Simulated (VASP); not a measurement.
A run of VASP 6.6.1:

File INCAR:

```
SYSTEM = B4Pd
PREC = Accurate
ENCUT = 500
EDIFF = 1E-6
ISMEAR = 0
SIGMA = 0.1
LREAL = .False.
LASPH = .True.
NELM = 200
ALGO = Normal
ISIF = 2
LWAVE = .False.
LCHARG = .False.
ISPIN = 2
MAGMOM = 0 0 0 0 1
LORBIT = 11
LMAXMIX = 4
GGA = PE
NBANDS = 23
GGA_COMPAT = .False.
```

The input KPOINTS:

```
Automatic mesh
0
Gamma
  6 6 4
  0 0 0
```

File POSCAR:

```
B4Pd
1.0
    2.9217321825      0.0000000000      0.0000000000
   -1.4608660913      2.5302942931      0.0000000000
    0.0000000000      0.0000000000      6.2022259100
B Pd
4 1
Direct
    0.3333333333      0.6666666667      0.2435989236
    0.3333333333      0.6666666667      0.7564010764
    0.6666666667      0.3333333333      0.5000000000
    0.3333333333      0.6666666667      0.5000000000
    0.0000000000      0.0000000000      0.0000000000
```

Potentials or basis: VASP PAW PBE potentials, release 64 (B, Pd).

Run with:

```console
$ cat potpaw_PBE.64/B/POTCAR potpaw_PBE.64/Pd/POTCAR > POTCAR
$ mpirun -np 1 vasp_std > vasp.out
```

Hardware: 1 thread of Intel Xeon 8481C, with other jobs on the host.

**Question.** Estimate the wall time of this run.

**Answer.** It took 23 s on 1 thread of Intel Xeon 8481C, on a shared host, peak memory 0.2 GiB. Counts: scf iterations 15, k points 21.
